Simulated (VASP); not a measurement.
# In3H (Pm-3m) in VASP: further runs, part 2 of 2

VASP 6.6.1. Earlier steps stand in the parts before.

### 4 Single point, PBE

Contents of INCAR:

```
  PREC = Accurate
  ENCUT = 500
  EDIFF = 1E-6
  ISMEAR = -1
  SIGMA = 0.1
  LREAL = F
  LASPH = T
  NELM = 120
  ALGO = Normal
  ISIF = 2
  LWAVE = F
  LCHARG = F
  GGA = PE
  NBANDS = 28
  ISYM = 0
  GGA_COMPAT = F
```

Contents of KPOINTS:

```
Automatic mesh
0
Gamma
  4 4 4
```

Contents of POSCAR:

```
In3H
1.0
    4.3451760000      0.0000000000      0.0000000000
    0.0000000000      4.3451760000      0.0000000000
    0.0000000000      0.0000000000      4.3451760000
In H
3 1
Direct
    0.0000000000      0.5000000000      0.5000000000
    0.5000000000      0.0000000000      0.5000000000
    0.5000000000      0.5000000000      0.0000000000
    0.0000000000      0.0000000000      0.0000000000
```

Potentials or basis: VASP PAW PBE potentials, release 64 (In_d, H).

The run is started by

```console
cat potpaw_PBE.64/In_d/POTCAR potpaw_PBE.64/H/POTCAR > POTCAR
mpirun -np 1 vasp_std > vasp.out
```

OUTCAR:

```text
PREC = Accurate
   ENCUT = 500
   EDIFF = 1E-6
   ISMEAR = -1
   LREAL = F
   LASPH = T
   NELM = 120
   ISIF = 2
   GGA = PE
   ISYM = 0

 ion  position               nearest neighbor table
   1  0.000  0.500  0.500-   2 3.07   3 3.07   3 3.07   2 3.07   2 3.07   3 3.07   3 3.07   2 3.07

   2  0.500  0.000  0.500-   1 3.07   3 3.07   3 3.07   1 3.07   3 3.07   3 3.07   1 3.07   1 3.07

   3  0.500  0.500  0.000-   1 3.07   2 3.07   1 3.07   2 3.07   2 3.07   2 3.07   1 3.07   1 3.07

   4  0.000  0.000  0.000-

IMPORTANT INFORMATION: All symmetrisations will be switched off!
NOSYMM: (Re-)initialisation of all symmetry stuff for point group C_1.

----------------------------------------------------------------------------------------

                                     Primitive cell

  volume of cell :      82.0393

  direct lattice vectors                    reciprocal lattice vectors
     4.345176000  0.000000000  0.000000000     0.230140275  0.000000000  0.000000000
     0.000000000  4.345176000  0.000000000     0.000000000  0.230140275  0.000000000
     0.000000000  0.000000000  4.345176000     0.000000000  0.000000000  0.230140275

  length of vectors
     4.345176000  4.345176000  4.345176000     0.230140275  0.230140275  0.230140275

  position of ions in fractional coordinates (direct lattice)
     0.000000000  0.500000000  0.500000000
     0.500000000  0.000000000  0.500000000
     0.500000000  0.500000000  0.000000000
     0.000000000  0.000000000  0.000000000

  ion indices of the primitive-cell ions
   primitive index   ion index
                 1           1
                 2           2
                 3           3
                 4           4

----------------------------------------------------------------------------------------

 KPOINTS: Automatic mesh
[... 83 lines left out ...]
   ISMEAR =    -1;   SIGMA  =   0.10  broadening in eV -4-tet -1-fermi 0-gaus
   EFERMI_NEDOS =   21; number of points for ismear=-14 and -15
   IALGO  =     38    algorithm
   IMIX   =      4    mixing-type and parameters
     AMIX     =   0.40;   BMIX     =  1.00
     AMIX_MAG =   1.60;   BMIX_MAG =  1.00
  volume/ion in A,a.u.               =      20.51       138.41
  Fermi-wavevector in a.u.,A,eV,Ry     =   1.288509  2.434929 22.589147  1.660255
  Thomas-Fermi vector in A             =   2.420458
   LORBIT       =      0    0 simple, 1 ext, 2 COOP (PROOUT), +10 PAW based schemes
   GGA     = PE    functional components
   LHFCALC =     F    Hartree Fock is set to
   AEXX    =    0.0000 exact exchange contribution
   IVDW    =     0    specifies the selected vdW correction
   LEPSILON=     F    determine dielectric tensor
   LRPA    =     F    only Hartree local field effects (RPA)
 non-spin polarized calculation
  energy-cutoff  :      500.00
  volume of cell :       82.04
 maximum number of plane-waves:      2176
   NGX = 15   NGY = 15   NGZ = 15

 number of electron      39.9999967 magnetization

 Free energy of the ion-electron system (eV)
  ---------------------------------------------------
  ext. energy  EPLUGINS =         0.00000000
  ---------------------------------------------------
  free energy    TOTEN  =        -9.11152178 eV

  energy without entropy =       -9.02312115  energy(sigma->0) =       -9.06732147

 E-fermi :   6.9431     XC(G=0): -10.2097

 val. band max:        6.8920428535   @ k =  -0.2500   0.0000   0.2500
 cond. band min:       6.9782485732   @ k =   0.5000   0.2500   0.5000
 fundamental gap:      0.0862057197
 Fermi energy:         6.9431268129

 k-point     1 :       0.0000    0.0000    0.0000
  band No.  band energies     occupation
      1      -8.0746      2.00000
      2      -8.0591      2.00000
      3      -8.0591      2.00000
      4      -8.0590      2.00000
      5      -7.8022      2.00000
      6      -7.8022      2.00000
[... 733 lines left out ...]
     27      15.0074      0.00000
     28      15.8686      0.00000

 [... further k-points ...]

------------------------ aborting loop because EDIFF is reached ----------------------------------------

  FORCE on cell =-STRESS in cart. coord.  units (eV):
  Direction    XX          YY          ZZ          XY          YZ          ZX
  --------------------------------------------------------------------------------------
  -------------------------------------------------------------------------------------
  Total        2.8076406      2.8076257      2.8076669      0.0000146     -0.0000083      0.0000105
  in kB       54.8314821     54.8311907     54.8319946      0.0002858     -0.0001625      0.0002058
  external PRESSURE =      54.8315558 kB  Pullay stress =       0.0000000 kB

 VOLUME and BASIS-vectors are now :
 -----------------------------------------------------------------------------
  energy-cutoff  :      500.00
  volume of cell :       82.04
      direct lattice vectors                 reciprocal lattice vectors
     4.345176000  0.000000000  0.000000000     0.230140275  0.000000000  0.000000000
     0.000000000  4.345176000  0.000000000     0.000000000  0.230140275  0.000000000
     0.000000000  0.000000000  4.345176000     0.000000000  0.000000000  0.230140275

 POSITION                                       TOTAL-FORCE (eV/Angst)
 -----------------------------------------------------------------------------------
      0.00000      2.17259      2.17259        -0.000002      0.000001      0.000001
      2.17259      0.00000      2.17259         0.000001     -0.000001     -0.000001
      2.17259      2.17259      0.00000         0.000002     -0.000000      0.000003
      0.00000      0.00000      0.00000        -0.000001      0.000000     -0.000003
 -----------------------------------------------------------------------------------
    total drift:                               -0.000003      0.000004      0.000002

  FREE ENERGIE OF THE ION-ELECTRON SYSTEM (eV)
  ---------------------------------------------------
  free  energy   TOTEN  =        -9.1115217833 eV

  energy  without entropy=       -9.0231211534  energy(sigma->0) =       -9.06732147
```

OSZICAR:

```text
N       E                     dE             d eps       ncg     rms          rms(c)
DAV:   1     0.354350143663E+03    0.35435E+03   -0.18761E+04  2020   0.191E+03
DAV:   2     0.228400809594E+02   -0.33151E+03   -0.32557E+03  2016   0.429E+02
DAV:   3    -0.844418059504E+01   -0.31284E+02   -0.30983E+02  2280   0.155E+02
DAV:   4    -0.955517581018E+01   -0.11110E+01   -0.11084E+01  2480   0.321E+01
DAV:   5    -0.959970132666E+01   -0.44526E-01   -0.44514E-01  3072   0.540E+00    0.578E+00
DAV:   6    -0.912861504875E+01    0.47109E+00   -0.14319E+00  2604   0.803E+00    0.257E+00
DAV:   7    -0.911564002760E+01    0.12975E-01   -0.84445E-02  2520   0.179E+00    0.114E+00
DAV:   8    -0.911173109296E+01    0.39089E-02   -0.12959E-02  2552   0.651E-01    0.197E-01
DAV:   9    -0.911162694699E+01    0.10415E-03   -0.51313E-03  2520   0.379E-01    0.179E-01
DAV:  10    -0.911154002686E+01    0.86920E-04   -0.57848E-04  2644   0.174E-01    0.128E-01
DAV:  11    -0.911154816315E+01   -0.81363E-05   -0.48629E-05  2576   0.411E-02    0.369E-02
DAV:  12    -0.911152168838E+01    0.26475E-04   -0.10314E-04  2308   0.363E-02    0.228E-02
DAV:  13    -0.911152178332E+01   -0.94940E-07   -0.43095E-06  1836   0.106E-02
   1 F= -.91115218E+01 E0= -.90673215E+01  d E =-.884006E-01
```

stdout:

```text
POSCAR found type information on POSCAR InH
 POSCAR found :  2 types and       4 ions
 scaLAPACK will be used
 LDA part: xc-table for (Slater+PW92), standard interpolation
 POSCAR, INCAR and KPOINTS ok, starting setup
 FFT: planning ... GRIDC
 FFT: planning ... GRID_SOFT
 FFT: planning ... GRID
 WAVECAR not read
 entering main loop
```

Run time: 61 s. Hardware: 1 thread of Intel Xeon Platinum 8259CL at 2.50GHz (Skylake/Cascade Lake), shared host; peak memory 0.21 GiB.

What came out:

| Item | Value |
| --- | --- |
| Free energy | -9.1115 eV |
| Pressure | 5.5 GPa |
| Band gap on the k mesh | zero (bands 20 and 21 overlap by 3.68 eV) |

Levels at points of the mesh, in eV from the Fermi level:
```tsv
k point	band 18	band 19	band 20	band 21	band 22	band 23
(0.00, 0.00, 0.00)	-1.27	-1.27	-0.86	-0.72	-0.72	5.99
(0.50, 0.00, 0.00)	-0.43	0.09	0.40	0.40	2.47	2.47
(0.00, 0.50, 0.00)	-0.43	0.09	0.40	0.40	2.47	2.47
(0.00, 0.00, 0.50)	-0.43	0.09	0.40	0.40	2.47	2.47
(0.50, 0.50, 0.00)	-5.28	-3.95	1.63	2.75	2.79	3.23
(0.00, 0.50, 0.50)	-5.28	-3.95	1.63	2.75	2.79	3.23
(0.50, 0.00, 0.50)	-5.28	-3.95	1.63	2.75	2.79	3.23
(0.50, 0.50, 0.50)	-3.76	-3.76	-2.05	-2.05	-2.05	-1.98
```

Caveat: the k points lie up to 0.36 Å⁻¹ apart, too coarse for converged energies and pressures of a metal; spin-orbit coupling is left out, which moves the levels of the heavy elements.

The gap in the log of VASP goes by the Fermi energy; the results here count the filled bands.